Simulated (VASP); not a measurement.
## GaSb: single point with PBE+D3(BJ)

The system is GaSb, a slab with vacuum.

```
Ga Sb
1.0
     4.34917    0.00000    0.00000
    -2.17458    3.76649    0.00000
     0.00000    0.00000   18.91029
Ga Sb
2 2
Direct
  0.33333 0.66667 0.27525
  0.00000 0.00000 0.56109
  0.66667 0.33333 0.23797
  0.33333 0.66667 0.52380
```

| Property | Result |
| --- | --- |
| Program | VASP 6.6.1 |
| Task | single point |
| Functional | PBE |
| Dispersion | D3(BJ) |
| Potentials or basis | VASP PAW PBE potentials, release 64 (Ga_d, Sb) |
| Cutoff | 400 eV |
| k mesh | 6 × 6 × 1 |
| Occupations | gaussian, width 0.05 eV |
| Spin | no spin polarisation |
| Dipole correction | yes |
| Further INCAR settings | ALGO = Normal; EDIFF = 1e-06; NBANDS = 26; NELMDL = -8 |

```
Largest force              : 0.118 eV/Å
Band gap on the k mesh     : 0.32 eV, direct
Dispersion energy per atom : -0.169 eV
```

Forces on the atoms (eV/Å):
```
Ga   0.000  0.000  0.106
Ga   0.000  0.000 -0.002
Sb   0.000  0.000  0.014
Sb   0.000  0.000 -0.118
```

Levels at points of the mesh, in eV from the valence-band top:
| k point | band 16 | band 17 | band 18 | band 19 | band 20 | band 21 |
| --- | --- | --- | --- | --- | --- | --- |
| (0.00, 0.00, 0.00) | -0.60 | 0.00 | 0.00 | 0.32 | 0.92 | 2.22 |
| (0.50, 0.00, 0.00) | -1.34 | -1.22 | -0.59 | 0.69 | 1.29 | 1.70 |

It took 68 s on 1 thread of Intel(R) Xeon(R) Platinum 8259CL CPU @ 2.50GHz (Skylake/Cascade Lake) (shared host), peak memory 0.3 GiB.

Caveat: spin-orbit coupling is left out, which moves the levels of the heavy elements.
